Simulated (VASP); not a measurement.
# ZnCd5O6 (P4/mmm) in VASP: notebook, part 2 of 2

VASP 6.6.1.

### Step 3. Single point, PBE

Input file INCAR:

```
SYSTEM = ZnCd5O6
ALGO = Fast
EDIFF = 1E-6
ENCUT = 520
GGA = PE
ISIF = 2
ISMEAR = 0
LASPH = .True.
LCHARG = .False.
LREAL = .False.
LWAVE = .False.
NBANDS = 66
NELM = 60
PREC = Accurate
SIGMA = 0.2
```

Input file KPOINTS:

```
k-points
0
Gamma
  6 6 2
  0 0 0
```

Input file POSCAR:

```
ZnCd5O6
1.0
    3.3431669000      0.0000000000      0.0000000000
    0.0000000000      3.3431669000      0.0000000000
    0.0000000000      0.0000000000     14.0239634000
Zn Cd O
1 5 6
Direct
    0.5000000000      0.5000000000      0.5000000000
    0.0000000000      0.0000000000      0.0000000000
    0.5000000000      0.5000000000      0.1723040000
    0.0000000000      0.0000000000      0.3410190000
    0.0000000000      0.0000000000      0.6589810000
    0.5000000000      0.5000000000      0.8276960000
    0.0000000000      0.0000000000      0.1710270000
    0.5000000000      0.5000000000      0.3479440000
    0.0000000000      0.0000000000      0.5000000000
    0.5000000000      0.5000000000      0.6520560000
    0.0000000000      0.0000000000      0.8289730000
    0.5000000000      0.5000000000      0.0000000000
```

Potentials or basis: VASP PAW PBE potentials, release 64 (Zn, Cd, O).

Command:

```console
cat potpaw_PBE.64/Zn/POTCAR potpaw_PBE.64/Cd/POTCAR potpaw_PBE.64/O/POTCAR > POTCAR
mpirun -np 1 vasp_std > vasp.out
```

OUTCAR:

```text
SYSTEM = ZnCd5O6
   EDIFF = 1E-6
   ENCUT = 520
   GGA = PE
   ISIF = 2
   ISMEAR = 0
   LASPH = .True.
   LREAL = .False.
   NELM = 60
   PREC = Accurate

 ion  position               nearest neighbor table
   1  0.500  0.500  0.500-   8 2.13  10 2.13   9 2.36   9 2.36   9 2.36   9 2.36   5 3.25   5 3.25
                             4 3.25   5 3.25   4 3.25   4 3.25   5 3.25   4 3.25
   2  0.000  0.000  0.000-  12 2.36  12 2.36  12 2.36  12 2.36   7 2.40  11 2.40   6 3.38   6 3.38
                             3 3.38   6 3.38   3 3.38   3 3.38   6 3.38   3 3.38
   3  0.500  0.500  0.172-   7 2.36   7 2.36   7 2.36   7 2.36  12 2.42   8 2.46   4 3.34   4 3.34
                             4 3.34   4 3.34   2 3.38   2 3.38   2 3.38   2 3.38
   4  0.000  0.000  0.341-   9 2.23   8 2.37   8 2.37   8 2.37   8 2.37   7 2.38   1 3.25   1 3.25
                             1 3.25   1 3.25   3 3.34   3 3.34   3 3.34   3 3.34
   5  0.000  0.000  0.659-   9 2.23  10 2.37  10 2.37  10 2.37  10 2.37  11 2.38   1 3.25   1 3.25
                             1 3.25   1 3.25   6 3.34   6 3.34   6 3.34   6 3.34
   6  0.500  0.500  0.828-  11 2.36  11 2.36  11 2.36  11 2.36  12 2.42  10 2.46   5 3.34   5 3.34
                             5 3.34   5 3.34   2 3.38   2 3.38   2 3.38   2 3.38
   7  0.000  0.000  0.171-   3 2.36   3 2.36   3 2.36   3 2.36   4 2.38   2 2.40
   8  0.500  0.500  0.348-   1 2.13   4 2.37   4 2.37   4 2.37   4 2.37   3 2.46
   9  0.000  0.000  0.500-   4 2.23   5 2.23   1 2.36   1 2.36   1 2.36   1 2.36
  10  0.500  0.500  0.652-   1 2.13   5 2.37   5 2.37   5 2.37   5 2.37   6 2.46
  11  0.000  0.000  0.829-   6 2.36   6 2.36   6 2.36   6 2.36   5 2.38   2 2.40
  12  0.500  0.500  0.000-   2 2.36   2 2.36   2 2.36   2 2.36   6 2.42   3 2.42

  LATTYP: Found a simple tetragonal cell.
 ALAT       =     3.3431669000
 C/A-ratio  =     4.1948140250

  Lattice vectors:

 A1 = (   3.3431669000,   0.0000000000,   0.0000000000)
 A2 = (   0.0000000000,   3.3431669000,   0.0000000000)
 A3 = (   0.0000000000,   0.0000000000,  14.0239634000)

Analysis of symmetry for initial positions (statically):
=====================================================================
 Subroutine PRICEL returns:
 Original cell was already a primitive cell.

 Routine SETGRP: Setting up the symmetry group for a
 simple tetragonal supercell.

 Subroutine GETGRP returns: Found 16 space group operations
 (whereof 16 operations were pure point group operations)
 out of a pool of 16 trial point group operations.

The static configuration has the point symmetry D_4h.

Analysis of symmetry for dynamics (positions and initial velocities):
=====================================================================
 Subroutine PRICEL returns:
 Original cell was already a primitive cell.

 Routine SETGRP: Setting up the symmetry group for a
 simple tetragonal supercell.

 Subroutine GETGRP returns: Found 16 space group operations
 (whereof 16 operations were pure point group operations)
 out of a pool of 16 trial point group operations.

The dynamic configuration has the point symmetry D_4h.

 Subroutine INISYM returns: Found 16 space group operations
 (whereof 16 operations are pure point group operations),
 and found     1 'primitive' translations

----------------------------------------------------------------------------------------

                                     Primitive cell

  volume of cell :     156.7425

[... 91 lines left out ...]
   NGX,Y,Z   is equivalent  to a cutoff of  13.92, 13.92, 12.80 a.u.
   NGXF,Y,Z  is equivalent  to a cutoff of  27.85, 27.85, 25.61 a.u.
 SYSTEM =  ZnCd5O6
   PREC   = accura    normal or accurate (medium, high low for compatibility)
   ISTART =      0    job   : 0-new  1-cont  2-samecut
   ICHARG =      2    charge: 1-file 2-atom 10-const
   ISPIN  =      1    spin polarized calculation?
   LNONCOLLINEAR =      F non collinear calculations
   LSORBIT =      F    spin-orbit coupling
   LASPH  =      T    aspherical Exc in radial PAW
   ENCUT  =  520.0 eV  38.22 Ry    6.18 a.u.   6.22  6.22 26.08*2*pi/ulx,y,z
   NELM   =     60;   NELMIN=  2; NELMDL= -5     # of ELM steps
   EDIFF  = 0.1E-05   stopping-criterion for ELM
   LREAL  =      F    real-space projection
   EDIFFG = 0.1E-04   stopping-criterion for IOM
   NSW    =      0    number of steps for IOM
   IBRION =     -1    ionic relax: 0-MD 1-quasi-New 2-CG
   NFREE  =      0    steps in history (QN), initial steepest desc. (CG)
   ISIF   =      2    stress and relaxation
   ISYM   =      2    0-nonsym 1-usesym 2-fastsym
   POTIM  = 0.5000    time-step for ionic-motion
   TEBEG  =    0.0;   TEEND  =   0.0 temperature during run
   PSTRESS=    0.0 pullay stress
   NELECT =     108.0000    total number of electrons
   NUPDOWN=      -1.0000    fix difference up-down
   EMIN   =  10.00;   EMAX   =-10.00  energy-range for DOS
   EFERMI =   0.00;   METHOD = LEGACY
   ISMEAR =     0;   SIGMA  =   0.20  broadening in eV -4-tet -1-fermi 0-gaus
   EFERMI_NEDOS =   21; number of points for ismear=-14 and -15
   IALGO  =     68    algorithm
   IMIX   =      4    mixing-type and parameters
     AMIX     =   0.40;   BMIX     =  1.00
     AMIX_MAG =   1.60;   BMIX_MAG =  1.00
  volume/ion in A,a.u.               =      13.06        88.15
  Fermi-wavevector in a.u.,A,eV,Ry     =   1.445952  2.732453 28.446739  2.090776
  Thomas-Fermi vector in A             =   2.564075
   LORBIT       =      0    0 simple, 1 ext, 2 COOP (PROOUT), +10 PAW based schemes
   GGA     = PE    functional components
   LHFCALC =     F    Hartree Fock is set to
   AEXX    =    0.0000 exact exchange contribution
   IVDW    =     0    specifies the selected vdW correction
   LEPSILON=     F    determine dielectric tensor
   LRPA    =     F    only Hartree local field effects (RPA)
 non-spin polarized calculation
 RMM-DIIS sequential band-by-band and
 Gauss-broadening in eV      SIGMA  =   0.20
  energy-cutoff  :      520.00
  volume of cell :      156.74
 maximum number of plane-waves:      4250
 NGX is ok and might be reduce to    28

 number of electron     108.0000007 magnetization

 Free energy of the ion-electron system (eV)
  ---------------------------------------------------
  ext. energy  EPLUGINS =         0.00000000
  ---------------------------------------------------
  free energy    TOTEN  =       -46.90149121 eV

  energy without entropy =      -46.89135906  energy(sigma->0) =      -46.89642513

 E-fermi :   2.0577     XC(G=0): -11.5064

 val. band max:        1.9311481452   @ k =   0.5000   0.0000   0.5000
 cond. band min:       2.1813873662   @ k =   0.0000   0.0000   0.5000
 fundamental gap:      0.2502392210
 Fermi energy:         2.0577256642

 k-point     1 :       0.0000    0.0000    0.0000
  band No.  band energies     occupation
      1     -15.5447      2.00000
      2     -15.3587      2.00000
      3     -15.2677      2.00000
      4     -15.0287      2.00000
      5     -15.0039      2.00000
      6     -14.5189      2.00000
[... 1369 lines left out ...]
     65      10.5336      0.00000
     66      10.7825      0.00000

------------------------ aborting loop because EDIFF is reached ----------------------------------------

  FORCE on cell =-STRESS in cart. coord.  units (eV):
  Direction    XX          YY          ZZ          XY          YZ          ZX
  --------------------------------------------------------------------------------------
  -------------------------------------------------------------------------------------
  Total        1.1993225      1.1993225      1.2600168      0.0000000      0.0000000     -0.0000000
  in kB       12.2591304     12.2591304     12.8795308      0.0000000      0.0000000     -0.0000000
  external PRESSURE =      12.4659305 kB  Pullay stress =       0.0000000 kB

 VOLUME and BASIS-vectors are now :
 -----------------------------------------------------------------------------
  energy-cutoff  :      520.00
  volume of cell :      156.74
      direct lattice vectors                 reciprocal lattice vectors
     3.343166900  0.000000000  0.000000000     0.299117582  0.000000000  0.000000000
     0.000000000  3.343166900  0.000000000     0.000000000  0.299117582  0.000000000
     0.000000000  0.000000000 14.023963400     0.000000000  0.000000000  0.071306518

 POSITION                                       TOTAL-FORCE (eV/Angst)
 -----------------------------------------------------------------------------------
      1.67158      1.67158      7.01198         0.000000      0.000000     -0.000000
      0.00000      0.00000      0.00000         0.000000      0.000000     -0.000000
      1.67158      1.67158      2.41638         0.000000      0.000000     -0.000190
      0.00000      0.00000      4.78244         0.000000      0.000000     -0.055432
      0.00000      0.00000      9.24153         0.000000      0.000000      0.055432
      1.67158      1.67158     11.60758         0.000000      0.000000      0.000190
      0.00000      0.00000      2.39848         0.000000      0.000000      0.009989
      1.67158      1.67158      4.87955        -0.000000     -0.000000     -0.004443
      0.00000      0.00000      7.01198         0.000000      0.000000     -0.000000
      1.67158      1.67158      9.14441         0.000000     -0.000000      0.004443
      0.00000      0.00000     11.62549         0.000000      0.000000     -0.009989
      1.67158      1.67158      0.00000         0.000000      0.000000     -0.000000
 -----------------------------------------------------------------------------------
    total drift:                                0.000000      0.000000      0.000000

  FREE ENERGIE OF THE ION-ELECTRON SYSTEM (eV)
  ---------------------------------------------------
  free  energy   TOTEN  =       -46.9014912117 eV

  energy  without entropy=      -46.8913590553  energy(sigma->0) =      -46.89642513
```

Wall time 6.7 min (1 thread of Oxide Virtual Turin-like, shared host); peak memory 0.34 GiB.

Results:

```yaml
Free_energy: -46.9015 eV
Pressure: 1.2 GPa
Largest_force: 0.055 eV/Å
Band_gap_on_the_k_mesh: zero (bands 54 and 55 overlap by 0.68 eV)
```

Forces in eV/Å, atoms in the order of the input:
```
Zn   0.000  0.000  0.000
Cd   0.000  0.000  0.000
Cd   0.000  0.000  0.000
Cd   0.000  0.000 -0.055
Cd   0.000  0.000  0.055
Cd   0.000  0.000  0.000
O    0.000  0.000  0.010
O    0.000  0.000 -0.004
O    0.000  0.000  0.000
O    0.000  0.000  0.004
O    0.000  0.000 -0.010
O    0.000  0.000  0.000
```

Levels at points of the mesh, in eV from the Fermi level:
| k point | band 52 | band 53 | band 54 | band 55 | band 56 | band 57 |
| --- | --- | --- | --- | --- | --- | --- |
| (0.00, 0.00, 0.00) | -1.63 | -1.16 | -1.16 | -0.80 | 1.70 | 1.99 |
| (0.50, 0.00, 0.00) | -0.37 | -0.34 | -0.25 | 4.02 | 4.23 | 4.26 |
| (0.50, 0.50, 0.00) | -2.14 | -2.14 | -1.94 | 3.08 | 3.57 | 4.37 |
| (0.00, 0.00, 0.50) | -1.68 | -1.16 | -1.16 | 0.12 | 0.46 | 3.06 |
| (0.50, 0.00, 0.50) | -0.34 | -0.25 | -0.13 | 3.91 | 4.12 | 4.37 |
| (0.50, 0.50, 0.50) | -2.14 | -2.14 | -1.93 | 3.47 | 3.56 | 3.82 |

Caveat: semilocal functionals underestimate gaps, and a narrow one can read as zero.

The gap in the log of VASP goes by the Fermi energy; the results here count the filled bands.